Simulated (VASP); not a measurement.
Be3Te4:

```
Be Te
1.0
     5.45887   -0.07108    0.00232
    -0.07108    5.45155   -0.00601
    -2.69134   -2.69683    5.90848
Be Te
3 4
Direct
  0.77761 0.22954 0.48517
  0.22325 0.78634 0.52051
  0.49284 0.49929 0.99575
  0.90696 0.35327 0.25066
  0.37561 0.87796 0.24067
  0.10012 0.09219 0.72735
  0.62361 0.66142 0.77989
```

| Item | Value |
| --- | --- |
| Program | VASP 6.6.1 |
| Task | relaxation of cell and atoms |
| Functional | PBE |
| Potentials or basis | VASP PAW PBE potentials, release 64 (Be, Te) |
| Cutoff | 600 eV |
| k mesh | 4 × 4 × 4 |
| Occupations | gaussian, width 0.2 eV |
| Spin | no spin polarisation |

At the start: pressure 1.3 GPa; volume 25.11 Å³/atom.

Q: Where does the relaxation end?

A: Over 16 steps the energy falls by 154.0 meV/atom and the volume is 24.76 Å³/atom (-1.4 %); space group P1 (No. 1, to 0.1 Å) before, I-42m (No. 121, to 0.1 Å).

The path:
```tsv
step	energy change (eV)	largest force (eV/Å)	pressure (GPa)	volume (Å³)
1	0.0000	3.9230	1.32	175.75
2	-0.6578	0.8716	-1.78	180.98
3	-0.6604	0.9173	-1.65	180.49
4	-0.8864	0.7866	-0.56	174.52
5	-0.9852	0.5818	1.28	167.83
6	-1.0396	0.3083	0.28	171.07
7	-1.0397	0.3089	0.24	171.22
8	-1.0613	0.1902	-0.15	172.68
9	-1.0642	0.1874	-0.33	173.47
10	-1.0709	0.1151	0.11	172.29
11	-1.0711	0.1146	0.20	172.05
12	-1.0741	0.0777	0.05	172.73
13	-1.0749	0.0872	-0.07	173.33
14	-1.0771	0.0456	-0.05	173.47
15	-1.0774	0.0459	-0.04	173.55
16	-1.0779	0.0203	0.04	173.35
```

Final structure:
```yaml
crystal:
  lattice:
    - [5.46913, -0.00122, 0.01104]
    - [-0.00265, 5.48653, 0.00113]
    - [-2.72358, -2.74447, 5.77103]
  atoms:
    - { symbol: Be, position: [0.75107, 0.25063, 0.50004] }
    - { symbol: Be, position: [0.24891, 0.74940, 0.49992] }
    - { symbol: Be, position: [0.49962, 0.49956, 0.00021] }
    - { symbol: Te, position: [0.88002, 0.36866, 0.24737] }
    - { symbol: Te, position: [0.37114, 0.87982, 0.25044] }
    - { symbol: Te, position: [0.11998, 0.12132, 0.75164] }
    - { symbol: Te, position: [0.62926, 0.63060, 0.75038] }
```

Timing: the PBE cell relaxation behind this (7 atoms in its input) took 35 min of wall time on one MPI rank of Intel Xeon Platinum 8259CL (Skylake/Cascade Lake). The command was `mpirun -np 1 vasp_std > vasp.out`. The host was shared with other jobs.
